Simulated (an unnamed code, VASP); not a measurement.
# Al in VASP and in the unnamed code

Contents of INCAR:

```
  PREC = Accurate
  ENCUT = 520
  EDIFF = 1E-7
  ISMEAR = -1
  SIGMA = 0.01
  LREAL = F
  LASPH = T
  NELM = 150
  ALGO = Normal
  ISIF = 2
  LWAVE = F
  LCHARG = F
  ISPIN = 2
  MAGMOM = 1
  LORBIT = 11
  GGA = PE
  NBANDS = 12
  ISYM = 0
```

Contents of KPOINTS:

```
Automatic mesh
0
Gamma
  1 1 1
```

POSCAR

```
Al
1.0
   14.0000000000      0.0000000000      0.0000000000
    0.0000000000     14.4000000000      0.0000000000
    0.0000000000      0.0000000000     14.8000000000
Al
1
Direct
    0.5000000000      0.5000000000      0.5000000000
```

Input for the unnamed code:

```yaml
crystal:
  lattice:
    - [14.0, 0.0, 0.0]
    - [0.0, 14.4, 0.0]
    - [0.0, 0.0, 14.8]
  atoms:
    - { symbol: Al, position: [0.5, 0.5, 0.5], spin: 1.0 }
  symmetry: { detect: false, time_reversal: true }
hamiltonian:
  xc: pbe
  pseudopotentials:
    kind: paw
    paw:
      Al: "pseudopotentials/Al.paw"
basis:
  ecutwfc: 420
  fft_grid_basis: typed
kpoints:
  mp_grid: { grid: [1, 1, 1], shift: [0, 0, 0] }
magnetization:
  spin_polarized: true
scf:
  occupations: { method: fermi_dirac, width: 0.01 }
```

Alike in both runs: task single point; functional PBE; k mesh 1 × 1 × 1; occupations fermi-dirac, width 0.01 eV; collinear spin.

```csv
,VASP,unnamed code
version,VASP 6.6.1,unnamed code
potentials or method,"VASP PAW PBE potentials, release 64 (Al), cutoff 520 eV","plane waves (420 eV) with PAW, scalar-relativistic"
valence electrons in the cell,3,3
```

|  | VASP | unnamed code | unnamed code less VASP |
| --- | --- | --- | --- |
| net moment per atom (μB) | 1.00 | 1.00 | 0.000 |
| size of the moment on the site where the two differ most (μB) | 0.14 | 1.00 | +0.863 |

Site moments also hang on the region over which each program counts them. The unnamed code's warnings: lower state not reached, negative dielectric reading, stability check not made.
